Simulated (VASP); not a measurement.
## GaN: single point with LDA

GaN:

```xyz
2
Lattice="0.0000 2.2277 2.2277 2.2277 0.0000 2.2277 2.2277 2.2277 0.0000" Properties=species:S:1:pos:R:3 pbc="T T T"
Ga    0.0000    0.0000    0.0000
N     3.3416    3.3416    3.3416
```

```
Program                : VASP 6.6.1
Task                   : single point
Functional             : LDA
Potentials or basis    : VASP PAW LDA potentials, release 64 (Ga_d, N)
Cutoff                 : 600 eV
k mesh                 : 10 × 10 × 10
Occupations            : gaussian, width 0.02 eV
Spin                   : no spin polarisation
Dipole correction      : no
Further INCAR settings : ALGO = Normal; EDIFF = 1e-06; NBANDS = 16
```

```json
{
  "Pressure": "1.0 GPa",
  "Band gap on the k mesh": "1.97 eV"
}
```

Levels at points of the mesh, in eV from the valence-band top:
```
           k point  band 6  band 7  band 8  band 9  band 10  band 11  band 12  band 13
(0.00, 0.00, 0.00)  -13.24    0.00    0.00    0.00     1.97    10.33    10.33    10.33
(0.50, 0.00, 0.00)  -11.86   -7.35   -1.02   -1.02     4.78     8.77    10.38    10.38
(0.50, 0.50, 0.00)  -11.39   -6.35   -2.86   -2.86     3.26     6.68    11.75    14.12
```

Run time: 20 s on 1 thread of Intel Xeon 8481C (shared host), peak memory 0.15 GiB.
